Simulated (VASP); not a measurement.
**BAs: relaxation of cell and atoms with PBE**

BAs:

```
B As
1.0
     5.56912    0.00000    0.00000
    -2.78456    4.82300    0.00000
     0.00000    0.00000    3.06338
B As
3 3
Direct
  0.31688 0.00000 0.33333
  0.00000 0.31688 0.66667
  0.68312 0.68312 0.00000
  0.67994 0.00000 0.33333
  0.00000 0.67994 0.66667
  0.32006 0.32006 0.00000
```

```
Program                : VASP 6.6.1
Task                   : relaxation of cell and atoms
Functional             : PBE
Potentials or basis    : VASP PAW PBE potentials, release 64 (B, As)
Cutoff                 : 600 eV
k mesh                 : 12 × 12 × 12
Occupations            : gaussian, width 0.1 eV
Spin                   : no spin polarisation
Dipole correction      : no
Further INCAR settings : ALGO = Normal; EDIFF = 1e-06; IBRION = 2; EDIFFG = -0.01; NSW = 100; ISIF = 3
```

```json
{
  "Relaxed volume": "13.86 Å³/atom",
  "Relaxed cell": "a = 5.544 Å, b = 5.544 Å, c = 3.125 Å, α = 90.00°, β = 90.00°, γ = 120.00°",
  "Space group after relaxing (to 0.05 Å)": "P3_121 (No. 152)",
  "Energy gained by relaxing": "2.2 meV/atom",
  "Ionic steps": "7",
  "Pressure after relaxing": "0.1 GPa",
  "Largest force after relaxing": "0.006 eV/Å",
  "Band gap on the k mesh": "zero (band 12 reaches 7.81 eV, above the bottom of band 13 at 4.27 eV)"
}
```

Forces on the atoms (eV/Å):
```
B   -0.006  0.000  0.000
B    0.003 -0.005  0.000
B    0.003  0.005  0.000
As  -0.003  0.000  0.000
As   0.002 -0.003  0.000
As   0.002  0.003  0.000
```

Step by step:
```csv
step,energy change (eV),largest force (eV/Å),pressure (GPa),volume (Å³)
1,0.0000,0.0316,0.68,82.28
2,-0.0104,0.0857,0.03,82.98
3,-0.0112,0.1303,-0.22,83.26
4,-0.0133,0.0483,-0.02,83.23
5,-0.0134,0.0237,-0.05,83.23
6,-0.0135,0.0066,0.10,83.18
7,-0.0135,0.0062,0.09,83.18
```

Final structure:
```cif
data_structure
_symmetry_space_group_name_H-M 'P 1'
_symmetry_Int_Tables_number 1
_cell_length_a 5.5436
_cell_length_b 5.5436
_cell_length_c 3.1253
_cell_angle_alpha 90.000
_cell_angle_beta 90.000
_cell_angle_gamma 120.000
_cell_volume 83.18
loop_
_atom_site_label
_atom_site_type_symbol
_atom_site_fract_x
_atom_site_fract_y
_atom_site_fract_z
_atom_site_occupancy
B1 B 0.31642 0.00000 0.33333 1
B2 B 0.00000 0.31642 0.66667 1
B3 B 0.68358 0.68358 0.00000 1
As1 As 0.68066 0.00000 0.33333 1
As2 As 0.00000 0.68066 0.66667 1
As3 As 0.31934 0.31934 0.00000 1
```

Levels at points of the mesh, in eV from the Fermi level:
| k point | band 10 | band 11 | band 12 | band 13 | band 14 | band 15 |
| --- | --- | --- | --- | --- | --- | --- |
| (0.00, 0.00, 0.00) | 0.15 | 0.15 | 1.53 | 2.43 | 2.60 | 2.60 |
| (0.50, 0.00, 0.00) | 0.05 | 0.37 | 0.46 | 1.01 | 1.74 | 2.19 |
| (0.00, 0.00, 0.50) | -4.64 | -2.85 | -2.85 | -1.61 | -1.61 | 3.95 |
| (0.50, 0.00, 0.50) | -3.49 | -2.56 | -1.73 | 0.41 | 0.60 | 1.09 |

Wall time 4.9 min on 1 thread of Intel(R) Xeon(R) 6975P-C (Granite Rapids), with other jobs on the host, peak memory 0.45 GiB.
